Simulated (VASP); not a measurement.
# Ti (P6_3/mmc) in VASP: notebook, part 2 of 2

VASP 6.6.1. Earlier steps stand in the parts before.

## (3) Relaxation of cell and atoms, LDA

File INCAR:

```
SYSTEM = Ti
PREC = Accurate
ENCUT = 600
EDIFF = 1E-6
ISMEAR = 0
SIGMA = 0.1
LREAL = .FALSE.
LASPH = .TRUE.
NELM = 60
ALGO = Fast
ISIF = 3
LWAVE = .FALSE.
LCHARG = .FALSE.
GGA = CA
IBRION = 2
NSW = 100
EDIFFG = -0.002
```

File KPOINTS:

```
Automatic mesh
0
G
  15 15 8
  0 0 0
```

File POSCAR:

```
Ti
1.0
    2.8670386271      0.0000000000      0.0000000000
   -1.4335193135      2.4829282847      0.0000000000
    0.0000000000      0.0000000000      4.5198682148
Ti
2
Direct
    0.3333333333      0.6666666667      0.2500000000
    0.6666666667      0.3333333333      0.7500000000
```

Potentials or basis: VASP PAW LDA potentials, release 64 (Ti_sv).

Started as:

```sh
> cat potpaw_LDA.64/Ti_sv/POTCAR > POTCAR
> mpirun -np 1 vasp_std > vasp.out
```

OUTCAR:

```text
SYSTEM = Ti
   PREC = Accurate
   ENCUT = 600
   EDIFF = 1E-6
   ISMEAR = 0
   LREAL = .FALSE.
   LASPH = .TRUE.
   NELM = 60
   ISIF = 3
   GGA = CA
   IBRION = 2
   NSW = 100
   EDIFFG = -0.002

 ion  position               nearest neighbor table
   1  0.333  0.667  0.250-   2 2.80   2 2.80   2 2.80   2 2.80   2 2.80   2 2.80
   2  0.667  0.333  0.750-   1 2.80   1 2.80   1 2.80   1 2.80   1 2.80   1 2.80

  LATTYP: Found a hexagonal cell.
 ALAT       =     2.8670386271
 C/A-ratio  =     1.5764936587

  Lattice vectors:

 A1 = (   2.8670386271,   0.0000000000,   0.0000000000)
 A2 = (  -1.4335193135,   2.4829282847,   0.0000000000)
 A3 = (   0.0000000000,   0.0000000000,   4.5198682148)

Analysis of symmetry for initial positions (statically):
=====================================================================
 Subroutine PRICEL returns:
 Original cell was already a primitive cell.

 Routine SETGRP: Setting up the symmetry group for a
 hexagonal supercell.

 Subroutine GETGRP returns: Found 24 space group operations
 (whereof 12 operations were pure point group operations)
 out of a pool of 24 trial point group operations.

The static configuration has the point symmetry D_3d.
 The point group associated with its full space group is D_6h.

Analysis of symmetry for dynamics (positions and initial velocities):
=====================================================================
 Subroutine PRICEL returns:
 Original cell was already a primitive cell.

 Routine SETGRP: Setting up the symmetry group for a
 hexagonal supercell.

 Subroutine GETGRP returns: Found 24 space group operations
 (whereof 12 operations were pure point group operations)
 out of a pool of 24 trial point group operations.

The dynamic configuration has the point symmetry D_3d.
 The point group associated with its full space group is D_6h.

 Subroutine INISYM returns: Found 24 space group operations
 (whereof 12 operations are pure point group operations),
 and found     1 'primitive' translations

----------------------------------------------------------------------------------------

                                     Primitive cell

  volume of cell :      32.1754

  direct lattice vectors                    reciprocal lattice vectors
     2.867038627  0.000000000  0.000000000     0.348791952  0.201375128  0.000000000
    -1.433519313  2.482928285  0.000000000     0.000000000  0.402750255  0.000000000
     0.000000000  0.000000000  4.519868215     0.000000000  0.000000000  0.221245389

  length of vectors
     2.867038627  2.867038627  4.519868215     0.402750255  0.402750255  0.221245389

  position of ions in fractional coordinates (direct lattice)
     0.333333333  0.666666667  0.250000000
     0.666666667  0.333333333  0.750000000

  ion indices of the primitive-cell ions
   primitive index   ion index
                 1           1
                 2           2

----------------------------------------------------------------------------------------

 KPOINTS: Automatic mesh

[... 56 lines left out ...]
   NGXF,Y,Z  is equivalent  to a cutoff of  27.83, 27.83, 26.48 a.u.
 SYSTEM =  Ti
   PREC   = accura    normal or accurate (medium, high low for compatibility)
   ISTART =      0    job   : 0-new  1-cont  2-samecut
   ICHARG =      2    charge: 1-file 2-atom 10-const
   ISPIN  =      1    spin polarized calculation?
   LNONCOLLINEAR =      F non collinear calculations
   LSORBIT =      F    spin-orbit coupling
   LASPH  =      T    aspherical Exc in radial PAW
   ENCUT  =  600.0 eV  44.10 Ry    6.64 a.u.   5.73  5.73  9.03*2*pi/ulx,y,z
   NELM   =     60;   NELMIN=  2; NELMDL= -5     # of ELM steps
   EDIFF  = 0.1E-05   stopping-criterion for ELM
   LREAL  =      F    real-space projection
   EDIFFG = -.2E-02   stopping-criterion for IOM
   NSW    =    100    number of steps for IOM
   IBRION =      2    ionic relax: 0-MD 1-quasi-New 2-CG
   NFREE  =      1    steps in history (QN), initial steepest desc. (CG)
   ISIF   =      3    stress and relaxation
   ISYM   =      2    0-nonsym 1-usesym 2-fastsym
   POTIM  = 0.5000    time-step for ionic-motion
   TEBEG  =    0.0;   TEEND  =   0.0 temperature during run
   PSTRESS=    0.0 pullay stress
   NELECT =      24.0000    total number of electrons
   NUPDOWN=      -1.0000    fix difference up-down
   EMIN   =  10.00;   EMAX   =-10.00  energy-range for DOS
   EFERMI =   0.00;   METHOD = LEGACY
   ISMEAR =     0;   SIGMA  =   0.10  broadening in eV -4-tet -1-fermi 0-gaus
   EFERMI_NEDOS =   21; number of points for ismear=-14 and -15
   IALGO  =     68    algorithm
   IMIX   =      4    mixing-type and parameters
     AMIX     =   0.40;   BMIX     =  1.00
     AMIX_MAG =   1.60;   BMIX_MAG =  1.00
  volume/ion in A,a.u.               =      16.09       108.57
  Fermi-wavevector in a.u.,A,eV,Ry     =   1.484696  2.805668 29.991607  2.204321
  Thomas-Fermi vector in A             =   2.598200
   LORBIT       =      0    0 simple, 1 ext, 2 COOP (PROOUT), +10 PAW based schemes
   GGA     = CA    functional components
   LHFCALC =     F    Hartree Fock is set to
   AEXX    =    0.0000 exact exchange contribution
   IVDW    =     0    specifies the selected vdW correction
   LEPSILON=     F    determine dielectric tensor
   LRPA    =     F    only Hartree local field effects (RPA)
 conjugate gradient relaxation of ions
 non-spin polarized calculation
 RMM-DIIS sequential band-by-band and
 Gauss-broadening in eV      SIGMA  =   0.10
  energy-cutoff  :      600.00
  volume of cell :       32.18
 maximum number of plane-waves:      1088
 NGX is ok and might be reduce to    24

--------------------------------------- Ionic step        1  -------------------------------------------

 number of electron      24.0000002 magnetization

 Free energy of the ion-electron system (eV)
  ---------------------------------------------------
  ext. energy  EPLUGINS =         0.00000000
  ---------------------------------------------------
  free energy    TOTEN  =       -17.10386293 eV

  energy without entropy =      -17.09400428  energy(sigma->0) =      -17.09893360

------------------------ aborting loop because EDIFF is reached ----------------------------------------

  FORCE on cell =-STRESS in cart. coord.  units (eV):
  Direction    XX          YY          ZZ          XY          YZ          ZX
  --------------------------------------------------------------------------------------
  -------------------------------------------------------------------------------------
  Total       -0.0525335     -0.0525335      0.0025633     -0.0000000     -0.0000000      0.0000000
  in kB       -2.6159125     -2.6159125      0.1276416     -0.0000000     -0.0000000      0.0000000
  external PRESSURE =      -1.7013945 kB  Pullay stress =       0.0000000 kB
[... 89 lines left out ...]
  FREE ENERGIE OF THE ION-ELECTRON SYSTEM (eV)
  ---------------------------------------------------
  free  energy   TOTEN  =       -17.1027749039 eV

  energy  without entropy=      -17.0928179626  energy(sigma->0) =      -17.09779643

[... ionic steps 4 to 31 ...]

--------------------------------------- Ionic step       32  -------------------------------------------

 number of electron      24.0000003 magnetization

------------------------ aborting loop because EDIFF is reached ----------------------------------------
[... 67 lines left out ...]
--------------------------------------- Ionic step       34  -------------------------------------------

 number of electron      24.0000003 magnetization

 Free energy of the ion-electron system (eV)
  ---------------------------------------------------
  ext. energy  EPLUGINS =         0.00000000
  ---------------------------------------------------
  free energy    TOTEN  =       -17.10391436 eV

  energy without entropy =      -17.09396414  energy(sigma->0) =      -17.09893925

 E-fermi :   8.9442     XC(G=0): -12.1580

 val. band max:        8.9439111836   @ k =   0.3333   0.2000   0.5000
 cond. band min:       8.9445923007   @ k =   0.4000   0.2000   0.5000
 fundamental gap:      0.0006811171
 Fermi energy:         8.9442323050

 k-point     1 :       0.0000    0.0000    0.0000
  band No.  band energies     occupation
      1     -47.1166      2.00000
      2     -46.9182      2.00000
      3     -24.1987      2.00000
      4     -23.3577      2.00000
      5     -23.3577      2.00000
      6     -23.2598      2.00000
[... 433 lines left out ...]
      3     -23.9192      2.00000
      4     -23.7579      2.00000
      5     -23.7285      2.00000
      6     -23.6565      2.00000
[... 8 lines left out ...]
     15      10.3785      0.00000
     16      12.2615      0.00000

 [... further k-points ...]
[... 5 lines left out ...]
  --------------------------------------------------------------------------------------
  -------------------------------------------------------------------------------------
  Total       -0.0005729     -0.0005729      0.0011099     -0.0000000      0.0000000      0.0000000
  in kB       -0.0285397     -0.0285397      0.0552904     -0.0000000      0.0000000      0.0000000
  external PRESSURE =      -0.0005963 kB  Pullay stress =       0.0000000 kB
[... 17 lines left out ...]
  FREE ENERGIE OF THE ION-ELECTRON SYSTEM (eV)
  ---------------------------------------------------
  free  energy   TOTEN  =       -17.1039143551 eV

  energy  without entropy=      -17.0939641391  energy(sigma->0) =      -17.09893925

 reached required accuracy - stopping structural energy minimisation
```

OSZICAR:

```text
N       E                     dE             d eps       ncg     rms          rms(c)
DAV:   1     0.257054677800E+03    0.25705E+03   -0.14716E+04  4320   0.206E+03
DAV:   2     0.993524588980E+01   -0.24712E+03   -0.24571E+03  4408   0.516E+02
DAV:   3    -0.178634244561E+02   -0.27799E+02   -0.27579E+02  8464   0.139E+02
[... 340 lines left out ...]
DAV:   1    -0.171039537180E+02   -0.38154E-04   -0.93223E-04  6992   0.430E-01    0.538E-02
RMM:   2    -0.171039126924E+02    0.41026E-04   -0.13715E-04  4835   0.142E-01    0.162E-02
RMM:   3    -0.171039126443E+02    0.48121E-07   -0.55068E-05  5167   0.623E-02    0.685E-03
RMM:   4    -0.171039134613E+02   -0.81696E-06   -0.12752E-05  4108   0.355E-02    0.186E-03
RMM:   5    -0.171039143551E+02   -0.89382E-06   -0.88173E-06  3739   0.222E-02
  34 F= -.17103914E+02 E0= -.17098939E+02  d E =0.117621E-05
```

CONTCAR:

```text
Ti
   1.00000000000000
     2.8642766715100012   -0.0000000000000557    0.0000000000000000
    -1.4321383357050970    2.4805363609949644   -0.0000000000000000
    -0.0000000000000000   -0.0000000000000000    4.5265694866419786
  Ti
     2
Direct
     0.3333333332999970    0.6666666667000030    0.2500000000000000
     0.6666666667000030    0.3333333332999970    0.7500000000000000

  0.00000000E+00  0.00000000E+00  0.00000000E+00
  0.00000000E+00  0.00000000E+00  0.00000000E+00
```

It took 13 min on 1 thread of AMD EPYC 9R45 (Zen 5), shared host; peak memory 0.17 GiB.

What came out:

| Quantity | Value |
| --- | --- |
| Free energy | -17.1039 eV |
| Relaxed volume | 16.08 Å³/atom |
| Relaxed cell | a = 2.864 Å, b = 2.864 Å, c = 4.527 Å, α = 90.00°, β = 90.00°, γ = 120.00° |
| Space group after relaxing (to 0.1 Å) | P6_3/mmc (No. 194) |
| Energy gained by relaxing | 0.0 meV/atom |
| Ionic steps | 34 |
| Pressure after relaxing | 0.0 GPa |
| Band gap on the k mesh | zero (bands 12 and 13 overlap by 1.08 eV) |

Final structure:
```xyz
2
Lattice="2.8643 0.0000 0.0000 -1.4321 2.4805 0.0000 0.0000 0.0000 4.5266" Properties=species:S:1:pos:R:3 pbc="T T T"
Ti    0.0000    1.6537    1.1316
Ti    1.4321    0.8268    3.3949
```

The gap in the log of VASP goes by the Fermi energy; the results here count the filled bands.